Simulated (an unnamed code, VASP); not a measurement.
**One calculation of K, two programs**

Contents of INCAR:

```
SYSTEM = K
PREC = Accurate
ENCUT = 520
EDIFF = 1E-7
ISMEAR = 0
SIGMA = 0.15
LREAL = .FALSE.
LASPH = .TRUE.
NELM = 60
ALGO = Fast
ISIF = 2
LWAVE = .FALSE.
LCHARG = .FALSE.
GGA = PS
NBANDS = 16
```

File KPOINTS:

```
regular mesh
0
G
  8 8 6
  0 0 0
```

File POSCAR:

```
K
1.0
    2.2648217398     -4.0249641972      0.0457234480
    2.3540999498      4.0770787125      0.0554485719
    0.1621092928      0.0090961133      7.4076497187
K
2
Direct
    0.7803459488      0.3353346286      0.2962795351
    0.2196540512      0.6646653714      0.7037204649
```

Input for the unnamed code:

```yaml
crystal:
  lattice:
    - [2.2648217398, -4.0249641972, 0.045723448]
    - [2.3540999498, 4.0770787125, 0.0554485719]
    - [0.1621092928, 0.0090961133, 7.4076497187]
  atoms:
    - { symbol: K, position: [0.7803459488, 0.3353346286, 0.2962795351] }
    - { symbol: K, position: [0.2196540512, 0.6646653714, 0.7037204649] }
basis:
  ecutwfc: 420
kpoints:
  mp_grid: { grid: [8, 8, 6] }
hamiltonian:
  xc: pbesol
scf:
  occupations: { method: gaussian, width: 0.15 }
output:
  forces: true
  stress: true
  eigenvalues: true
  write_density: true
  write_potential: true
  elf: true
  volumetric_format: npy
```

Change from the starting cell: all atoms moved at random, sigma 0.4 Å a component, cell strained at random, sigma 0.03.

Alike in both runs: task single point; functional PBEsol; k mesh 8 × 8 × 6; occupations gaussian, width 0.15 eV; no spin polarisation.

|  | VASP | unnamed code |
| --- | --- | --- |
| version | VASP 6.6.1 | unnamed code |
| potentials or method | VASP PAW PBE potentials, release 64 (K_sv), cutoff 520 eV | scalar-relativistic, plane waves, PAW |
| valence electrons in the cell | 18 | 18 |

|  | VASP | unnamed code | unnamed code less VASP |
| --- | --- | --- | --- |
| gap on the k mesh at the Fermi level (eV) | none | none | - |
| pressure (GPa) | 0.4 | 0.5 | +0.01 |
| traceless stress, the component that is largest in VASP (GPa) | -0.64 | -0.64 | +0.001 |
| rms of the force components (eV/Å) | 0.260 | 0.260 | +0.0003 |

VASP's potentials were made for PBE, not for PBEsol. Atom by atom the forces differ by 0.000 eV/Å (rms over components). A gap of «none» marks a metal or a gap that the smearing closes. With one functional, cell and mesh, what is left measures potentials, basis and numerics.

Time and hardware:

|  | unnamed code | VASP |
| --- | --- | --- |
| wall time | 19 s | not given |
| run on | 1 thread | 1 core |
| processor | Arm Neoverse V2 | virtual AMD Turin |
| launch command | `dft run input.yaml --threads 1 --pin off --max-ram 2560MiB --backend cpu --events-out ev --progress --plain --runs-dir out` | `mpirun -np 1 vasp_std > vasp.out` |

Each time is that of a single run on a shared host, so it is rough. A time includes anything else that the run computed. The unnamed code was a development build. These times show the scale of the cost.
